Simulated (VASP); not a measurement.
# VN2 (I4/mcm) in VASP: further runs

The runs below take VN2 through single point, with PBE.

Everything below comes from runs of VASP 6.6.1. Logs are shortened: lines on timing, memory, paths and dates and some standing lists are left out, and cuts for length are marked.

## 1. The cell of the first run

Symmetry: I4/mcm, No. 140, tetragonal system. The conventional cell has a = 4.199 Å, b = 4.199 Å, c = 4.720 Å, α = 90.00°, β = 90.00°, γ = 90.00°. Within 2.7 Å of V (site symmetry 422) lie 8 N at 2.06 Å and 2 V at 2.36 Å. N (site symmetry m2m) has 1 N at 1.35 Å within 1.8 Å.

## 2. Single point, PBE (strain -0.025 along x and y, -0.050 along z)

File INCAR:

```
ALGO     = Normal         # electronic algorithm
EDIFF    = 1E-7           # SCF threshold, eV
ENCUT    = 520            # plane-wave cutoff, eV
GGA      = PE             # functional
ISIF     = 2              # what is computed and relaxed
ISMEAR   = 0              # smearing method
LASPH    = T              # aspherical terms in the spheres
LCHARG   = T              # write CHGCAR
LELF     = T              # ELF
LREAL    = F              # projectors in reciprocal space
LVHAR    = T            
LWAVE    = F              # write WAVECAR
NBANDS   = 32             # bands
NELM     = 60             # most SCF steps
PREC     = Accurate       # precision mode
SIGMA    = 0.15           # smearing width, eV
```

File KPOINTS:

```
k-points
0
Gamma
  16 16 16
```

File POSCAR:

```
VN2
1.0
   -2.0995152647      2.0995152647      2.3600290217
    2.0995152647     -2.0995152647      2.3600290217
    2.0995152647      2.0995152647     -2.3600290217
V N
2 4
Direct
    0.2500000000      0.2500000000      0.0000000000
    0.7500000000      0.7500000000      0.0000000000
    0.1135731475      0.6135731475      0.7271462950
    0.6135731475      0.8864268525      0.5000000000
    0.8864268525      0.3864268525      0.2728537050
    0.3864268525      0.1135731475      0.5000000000
```

Potentials or basis: VASP PAW PBE potentials, release 64 (V_sv, N).

Launch:

```
cat potpaw_PBE.64/V_sv/POTCAR potpaw_PBE.64/N/POTCAR > POTCAR
mpirun -np 1 vasp_std > vasp.out
```

OUTCAR:

```text
EDIFF = 1E-7
   ENCUT = 520
   GGA = PE
   ISIF = 2
   ISMEAR = 0
   LASPH = T
   LREAL = F
   NELM = 60
   PREC = Accurate

 ion  position               nearest neighbor table
   1  0.250  0.250  0.000-   5 2.06   4 2.06   3 2.06   5 2.06   6 2.06   6 2.06   3 2.06   4 2.06
                             2 2.36   2 2.36
   2  0.750  0.750  0.000-   6 2.06   5 2.06   3 2.06   4 2.06   5 2.06   4 2.06   6 2.06   3 2.06
                             1 2.36   1 2.36
   3  0.114  0.614  0.727-   5 1.35   1 2.06   1 2.06   2 2.06   2 2.06
   4  0.614  0.886  0.500-   6 1.35   2 2.06   1 2.06   2 2.06   1 2.06
   5  0.886  0.386  0.273-   3 1.35   2 2.06   1 2.06   2 2.06   1 2.06
   6  0.386  0.114  0.500-   4 1.35   1 2.06   2 2.06   1 2.06   2 2.06

  LATTYP: Found a body centered tetragonal cell.
 ALAT       =     4.1990305294
 C/A-ratio  =     1.1240828116

  Lattice vectors:

 A1 = (  -2.0995152647,   2.0995152647,   2.3600290217)
 A2 = (   2.0995152647,  -2.0995152647,   2.3600290217)
 A3 = (   2.0995152647,   2.0995152647,  -2.3600290217)

Analysis of symmetry for initial positions (statically):
=====================================================================
 Subroutine PRICEL returns:
 Original cell was already a primitive cell.

 Routine SETGRP: Setting up the symmetry group for a
 body centered tetragonal supercell.

 Subroutine GETGRP returns: Found 16 space group operations
 (whereof  8 operations were pure point group operations)
 out of a pool of 16 trial point group operations.

The static configuration has the point symmetry C_4h.
 The point group associated with its full space group is D_4h.

Analysis of symmetry for dynamics (positions and initial velocities):
=====================================================================
 Subroutine PRICEL returns:
 Original cell was already a primitive cell.

 Routine SETGRP: Setting up the symmetry group for a
 body centered tetragonal supercell.

 Subroutine GETGRP returns: Found 16 space group operations
 (whereof  8 operations were pure point group operations)
 out of a pool of 16 trial point group operations.

The dynamic configuration has the point symmetry C_4h.
 The point group associated with its full space group is D_4h.

 Subroutine INISYM returns: Found 16 space group operations
 (whereof  8 operations are pure point group operations),
 and found     1 'primitive' translations

----------------------------------------------------------------------------------------

                                     Primitive cell

  volume of cell :      41.6117

  direct lattice vectors                    reciprocal lattice vectors
    -2.099515265  2.099515265  2.360029022     0.000000000  0.238150209  0.211861801
     2.099515265 -2.099515265  2.360029022     0.238150209  0.000000000  0.211861801
     2.099515265  2.099515265 -2.360029022     0.238150209  0.238150209  0.000000000

  length of vectors
     3.792844009  3.792844009  3.792844009     0.318749032  0.318749032  0.336795256

  position of ions in fractional coordinates (direct lattice)
     0.250000000  0.250000000  0.000000000
     0.750000000  0.750000000  0.000000000
     0.113573147  0.613573147  0.727146295
     0.613573147  0.886426853  0.500000000
     0.886426853  0.386426853  0.272853705
     0.386426853  0.113573147  0.500000000

  ion indices of the primitive-cell ions
   primitive index   ion index
                 1           1
                 2           2
                 3           3
                 4           4
                 5           5
                 6           6

----------------------------------------------------------------------------------------

 KPOINTS: k-points

Automatic generation of k-mesh.
 Grid dimensions read from file:
 generate k-points for:   16   16   16

 Generating k-lattice:

  Cartesian coordinates                     Fractional coordinates (reciprocal lattice)
     0.000000000  0.014884388  0.013241363     0.062500000  0.000000000  0.000000000
     0.014884388  0.000000000  0.013241363     0.000000000  0.062500000  0.000000000
     0.014884388  0.014884388  0.000000000     0.000000000  0.000000000  0.062500000

  Length of vectors
     0.019921814  0.019921814  0.021049704

  Shift w.r.t. Gamma in fractional coordinates (k-lattice)
     0.000000000  0.000000000  0.000000000

 Subroutine IBZKPT returns following result:
 ===========================================

 Found    349 irreducible k-points:

 Following reciprocal coordinates:
            Coordinates               Weight
  0.000000  0.000000  0.000000      1.000000
  0.062500  0.000000 -0.000000      8.000000
  0.125000  0.000000 -0.000000      8.000000
  0.187500  0.000000  0.000000      8.000000
  0.250000  0.000000 -0.000000      8.000000
  0.312500  0.000000 -0.000000      8.000000
[... 16 lines left out ...]
 -0.125000  0.062500  0.000000     16.000000
 -0.062500  0.062500  0.000000      4.000000
 [... further k-points ...]
   k-points           NKPTS =    349   k-points in BZ     NKDIM =    349   number of bands    NBANDS=     32
   number of dos      NEDOS =    301   number of ions     NIONS =      6
   total plane-waves  NPLWV =  21952
   dimension x,y,z NGX =    28 NGY =   28 NGZ =   28
   dimension x,y,z NGXF=    56 NGYF=   56 NGZF=   56
   ions per type =               2   4
   NGX,Y,Z   is equivalent  to a cutoff of  12.27, 12.27, 12.27 a.u.
   NGXF,Y,Z  is equivalent  to a cutoff of  24.55, 24.55, 24.55 a.u.
 SYSTEM =  unknown system
   PREC   = accura    normal or accurate (medium, high low for compatibility)
   ISTART =      0    job   : 0-new  1-cont  2-samecut
   ICHARG =      2    charge: 1-file 2-atom 10-const
   ISPIN  =      1    spin polarized calculation?
   LNONCOLLINEAR =      F non collinear calculations
   LSORBIT =      F    spin-orbit coupling
   LASPH  =      T    aspherical Exc in radial PAW
   ENCUT  =  520.0 eV  38.22 Ry    6.18 a.u.   7.05  7.05  7.05*2*pi/ulx,y,z
   NELM   =     60;   NELMIN=  2; NELMDL= -5     # of ELM steps
   EDIFF  = 0.1E-06   stopping-criterion for ELM
   LREAL  =      F    real-space projection
   EDIFFG = 0.1E-05   stopping-criterion for IOM
   NSW    =      0    number of steps for IOM
   IBRION =     -1    ionic relax: 0-MD 1-quasi-New 2-CG
   NFREE  =      0    steps in history (QN), initial steepest desc. (CG)
   ISIF   =      2    stress and relaxation
   ISYM   =      2    0-nonsym 1-usesym 2-fastsym
   POTIM  = 0.5000    time-step for ionic-motion
   TEBEG  =    0.0;   TEEND  =   0.0 temperature during run
   PSTRESS=    0.0 pullay stress
   NELECT =      46.0000    total number of electrons
   NUPDOWN=      -1.0000    fix difference up-down
   EMIN   =  10.00;   EMAX   =-10.00  energy-range for DOS
   EFERMI =   0.00;   METHOD = LEGACY
   ISMEAR =     0;   SIGMA  =   0.15  broadening in eV -4-tet -1-fermi 0-gaus
   EFERMI_NEDOS =   21; number of points for ismear=-14 and -15
   IALGO  =     38    algorithm
   IMIX   =      4    mixing-type and parameters
     AMIX     =   0.40;   BMIX     =  1.00
     AMIX_MAG =   1.60;   BMIX_MAG =  1.00
  volume/ion in A,a.u.               =       6.94        46.80
  Fermi-wavevector in a.u.,A,eV,Ry     =   1.692735  3.198805 38.985477  2.865352
  Thomas-Fermi vector in A             =   2.774268
   LORBIT       =      0    0 simple, 1 ext, 2 COOP (PROOUT), +10 PAW based schemes
   GGA     = PE    functional components
   LHFCALC =     F    Hartree Fock is set to
   AEXX    =    0.0000 exact exchange contribution
   IVDW    =     0    specifies the selected vdW correction
   LEPSILON=     F    determine dielectric tensor
   LRPA    =     F    only Hartree local field effects (RPA)
 non-spin polarized calculation
 Gauss-broadening in eV      SIGMA  =   0.15
  energy-cutoff  :      520.00
  volume of cell :       41.61
 maximum number of plane-waves:      1144
   NGX = 15   NGY = 15   NGZ = 15

 number of electron      45.9999984 magnetization

 Free energy of the ion-electron system (eV)
  ---------------------------------------------------
  ext. energy  EPLUGINS =         0.00000000
  ---------------------------------------------------
  free energy    TOTEN  =       -52.78594667 eV

  energy without entropy =      -52.76708473  energy(sigma->0) =      -52.77651570

 E-fermi :  13.1370     XC(G=0): -14.2688

 val. band max:       13.1368021977   @ k =  -0.4375   0.4375   0.4375
 cond. band min:      13.1390950452   @ k =  -0.3750   0.3750   0.0625
 fundamental gap:      0.0022928474
 Fermi energy:        13.1369617554

 k-point     1 :       0.0000    0.0000    0.0000
  band No.  band energies     occupation
      1     -52.5231      2.00000
      2     -52.2441      2.00000
      3     -26.8580      2.00000
      4     -26.3768      2.00000
      5     -26.3768      2.00000
      6     -26.3485      2.00000
[... 24 lines left out ...]
     31      15.6847      0.00000
     32      18.2587      0.00000

 k-point     2 :       0.0625    0.0000   -0.0000
  band No.  band energies     occupation
      1     -52.5204      2.00000
      2     -52.2467      2.00000
      3     -26.8462      2.00000
      4     -26.3777      2.00000
      5     -26.3771      2.00000
      6     -26.3495      2.00000
[... 24 lines left out ...]
     31      15.7992      0.00000
     32      18.1877      0.00000
[... 733 lines left out ...]
     31      15.9970      0.00000
     32      17.9972      0.00000

 k-point    24 :      -0.0625    0.0625    0.0000
  band No.  band energies     occupation
      1     -52.5223      2.00000
      2     -52.2448      2.00000
      3     -26.8599      2.00000
      4     -26.3875      2.00000
      5     -26.3758      2.00000
      6     -26.3497      2.00000
[... 24 lines left out ...]
     31      15.7966      0.00000
     32      18.1593      0.00000

 [... further k-points ...]

------------------------ aborting loop because EDIFF is reached ----------------------------------------

  FORCE on cell =-STRESS in cart. coord.  units (eV):
  Direction    XX          YY          ZZ          XY          YZ          ZX
  --------------------------------------------------------------------------------------
  -------------------------------------------------------------------------------------
  Total        9.9458089      9.9458089     12.7836113      0.0000000      0.0000000      0.0000000
  in kB      382.9440154    382.9440154    492.2080698      0.0000000      0.0000000      0.0000000
  external PRESSURE =     419.3653669 kB  Pullay stress =       0.0000000 kB

 VOLUME and BASIS-vectors are now :
 -----------------------------------------------------------------------------
  energy-cutoff  :      520.00
  volume of cell :       41.61
      direct lattice vectors                 reciprocal lattice vectors
    -2.099515265  2.099515265  2.360029022     0.000000000  0.238150209  0.211861801
     2.099515265 -2.099515265  2.360029022     0.238150209  0.000000000  0.211861801
     2.099515265  2.099515265 -2.360029022     0.238150209  0.238150209  0.000000000

 POSITION                                       TOTAL-FORCE (eV/Angst)
 -----------------------------------------------------------------------------------
      0.00000      0.00000      1.18001        -0.000000      0.000000     -0.000000
      0.00000      0.00000      3.54004        -0.000000      0.000000     -0.000000
      2.57641      0.47690      0.00000         0.547655      0.547655      0.000000
      1.62262      0.47690      2.36003        -0.547655      0.547655     -0.000000
     -0.47690      1.62262      2.36003        -0.547655     -0.547655     -0.000000
      0.47690      1.62262      0.00000         0.547655     -0.547655     -0.000000
 -----------------------------------------------------------------------------------
    total drift:                               -0.000000     -0.000000      0.000000

  FREE ENERGIE OF THE ION-ELECTRON SYSTEM (eV)
  ---------------------------------------------------
  free  energy   TOTEN  =       -52.7859466699 eV

  energy  without entropy=      -52.7670847332  energy(sigma->0) =      -52.77651570
```

Wall time 4.9 min (1 thread of AMD EPYC 9R45 (Zen 5), shared host); peak memory 0.41 GiB.

Results:

| Quantity | Value |
| --- | --- |
| Free energy | -52.7859 eV |
| Pressure | 41.9 GPa |
| Largest force | 0.775 eV/Å |
| Band gap on the k mesh | zero (bands 23 and 24 overlap by 0.53 eV) |

Forces in eV/Å, atoms in the order of the input:
```
V    0.000  0.000  0.000
V    0.000  0.000  0.000
N    0.548  0.548  0.000
N   -0.548  0.548  0.000
N   -0.548 -0.548  0.000
N    0.548 -0.548  0.000
```

Levels at points of the mesh, in eV from the Fermi level:
```tsv
k point	band 20	band 21	band 22	band 23	band 24	band 25	band 26	band 27
(0.00, 0.00, 0.00)	-3.24	-3.22	-2.84	-2.84	0.87	1.19	1.19	1.70
(0.50, 0.00, 0.00)	-3.77	-3.49	-3.49	0.14	0.14	0.88	0.88	1.31
(0.50, 0.50, 0.00)	-4.78	-3.16	-3.09	-1.53	0.01	1.09	1.26	2.27
(0.50, 0.50, 0.50)	-2.14	-2.14	-0.51	-0.43	-0.02	0.01	0.12	2.07
```

Caveat: the cell differs from its parent crystal (strain -0.025 along x and y, -0.050 along z); the stress differs along the axes, from 38 to 49 GPa; the run has no spin polarisation.

## 3. Single point, PBE (strain -0.050 along x and y, +0.025 along z)

File INCAR:

```
SYSTEM = VN2
PREC     = Accurate       ! precision mode
ENCUT    = 520            ! plane-wave cutoff, eV
EDIFF    = 1E-6           ! SCF threshold, eV
ISMEAR   = 0              ! smearing method
SIGMA    = 0.15           ! smearing width, eV
LREAL    = .FALSE.        ! projectors in reciprocal space
LASPH    = .TRUE.         ! aspherical terms in the spheres
NELM     = 60             ! most SCF steps
ALGO     = Normal         ! electronic algorithm
ISIF     = 2              ! what is computed and relaxed
LWAVE    = .FALSE.        ! write WAVECAR
LCHARG   = .FALSE.        ! write CHGCAR
GGA      = PE             ! functional
NBANDS   = 32             ! bands
```

File KPOINTS:

```
regular mesh
0
G
  16 16 16
  0 0 0
```

Changes to POSCAR since step 2:

```diff
@@ -2,5 +2,5 @@
 1.0
-   -2.0995152647      2.0995152647      2.3600290217
-    2.0995152647     -2.0995152647      2.3600290217
-    2.0995152647      2.0995152647     -2.3600290217
+   -2.0456815399      2.0456815399      2.5463471024
+    2.0456815399     -2.0456815399      2.5463471024
+    2.0456815399      2.0456815399     -2.5463471024
 V N
```

Potentials or basis: VASP PAW PBE potentials, release 64 (V_sv, N).

Launch:

```
cat potpaw_PBE.64/V_sv/POTCAR potpaw_PBE.64/N/POTCAR > POTCAR
mpirun -np 1 vasp_std > vasp.out
```

Wall time 4.7 min (1 thread of AMD EPYC 9R45 (Zen 5), shared host); peak memory 0.43 GiB.

It converged, with:

```yaml
Free_energy: -52.7045 eV
Pressure: 35.5 GPa
Largest_force: 1.296 eV/Å
Band_gap_on_the_k_mesh: zero (bands 23 and 24 overlap by 0.58 eV)
```

Forces in eV/Å, atoms in the order of the input:
```
V    0.000  0.000  0.000
V    0.000  0.000  0.000
N    0.916  0.916  0.000
N   -0.916  0.916  0.000
N   -0.916 -0.916  0.000
N    0.916 -0.916  0.000
```

Stress tensor (GPa, compression positive):
```
50.28  0.00  0.00
 0.00 50.28  0.00
 0.00  0.00  5.81
```

Levels at points of the mesh, in eV from the Fermi level:
```
           k point  band 20  band 21  band 22  band 23  band 24  band 25  band 26  band 27
(0.00, 0.00, 0.00)    -3.20    -2.71    -2.71    -2.25     0.81     0.81     1.07     1.14
(0.50, 0.00, 0.00)    -3.53    -3.46    -3.46     0.27     0.27     0.91     0.91     0.95
(0.50, 0.50, 0.00)    -4.98    -2.98    -2.70    -1.09     0.43     0.64     1.42     1.89
(0.50, 0.50, 0.50)    -2.83    -2.83    -0.93    -0.31     0.18     0.23     0.65     1.81
```

Caveat: the cell differs from its parent crystal (strain -0.050 along x and y, +0.025 along z); the stress differs along the axes, from 6 to 50 GPa; the run has no spin polarisation; forces of over 1 eV/Å act on the atoms, so gaps and moduli don't describe the material at rest.

## 4. Single point, PBE (strain -0.025 along x and y, -0.025 along z)

File INCAR:

```
SYSTEM = VN2
  PREC = Accurate
  ENCUT = 520
  EDIFF = 1E-6
  ISMEAR = 0
  SIGMA = 0.15
  LREAL = .FALSE.
  LASPH = .TRUE.
  NELM = 60
  ALGO = Normal
  ISIF = 2
  LWAVE = .FALSE.
  LCHARG = .TRUE.
  GGA = PE
  LELF = .TRUE.
  LVHAR = .TRUE.
  NBANDS = 32
```

KPOINTS is that of step 3.

Changes to POSCAR since step 3:

```diff
@@ -2,5 +2,5 @@
 1.0
-   -2.0456815399      2.0456815399      2.5463471024
-    2.0456815399     -2.0456815399      2.5463471024
-    2.0456815399      2.0456815399     -2.5463471024
+   -2.0995152647      2.0995152647      2.4221350486
+    2.0995152647     -2.0995152647      2.4221350486
+    2.0995152647      2.0995152647     -2.4221350486
 V N
```

Launch:

```
cat potpaw_PBE.64/V_sv/POTCAR potpaw_PBE.64/N/POTCAR > POTCAR
mpirun -np 1 vasp_std > vasp.out
```

It took 4.3 min on 1 thread of AMD EPYC 9R45 (Zen 5), shared host; peak memory 0.42 GiB.

Results (log left out):

```yaml
Free_energy: -53.0472 eV
Pressure: 30.4 GPa
Largest_force: 0.695 eV/Å
Band_gap_on_the_k_mesh: zero (bands 23 and 24 overlap by 0.42 eV)
```

Forces in eV/Å, atoms in the order of the input:
```
V    0.000  0.000  0.000
V    0.000  0.000  0.000
N    0.492  0.492  0.000
N   -0.492  0.492  0.000
N   -0.492 -0.492  0.000
N    0.492 -0.492  0.000
```

Stress tensor (GPa, compression positive):
```
31.91  0.00  0.00
 0.00 31.91  0.00
 0.00  0.00 27.45
```

Levels at points of the mesh, in eV from the Fermi level:
```csv
k point,band 21,band 22,band 23,band 24,band 25,band 26
"(0.00, 0.00, 0.00)",-2.92,-2.77,-2.77,0.86,1.03,1.03
"(0.50, 0.00, 0.00)",-3.44,-3.44,0.16,0.16,0.85,0.85
"(0.50, 0.50, 0.00)",-3.06,-2.91,-1.41,0.07,0.91,1.24
"(0.50, 0.50, 0.50)",-2.28,-0.27,-0.26,-0.21,-0.01,0.02
```

Caveat: the cell differs from its parent crystal (strain -0.025 along x and y, -0.025 along z); the cell stands under pressure; the run has no spin polarisation.

## 5. Overview

```tsv
cell	gap on the mesh (eV)	pressure (GPa)	largest force (eV/Å)
a = 3.793 Å, angles 112.8, 112.8, 103.0°, 6 atoms	none	41.9	0.77
a = 3.854 Å, angles 115.9, 115.9, 97.3°, 6 atoms	none	35.5	1.30
a = 3.832 Å, angles 113.6, 113.6, 101.6°, 6 atoms	none	30.4	0.70
```

Alike in all rows: task single point; level PBE; potentials or basis VASP PAW PBE potentials, release 64 (V_sv, N); no spin polarisation; k mesh 16 × 16 × 16; cutoff (eV) 520; smearing gaussian 0.15 eV.

Caveats: the run has no spin polarisation; the stress differs along the axes, from 38 to 49 GPa (at least some runs); the stress differs along the axes, from 6 to 50 GPa (at least some runs); forces of over 1 eV/Å act on the atoms, so gaps and moduli don't describe the material at rest (at least some runs); the cell stands under pressure (at least some runs).

Total energies depend on the potentials used, so only differences within one code and one set of settings carry meaning.
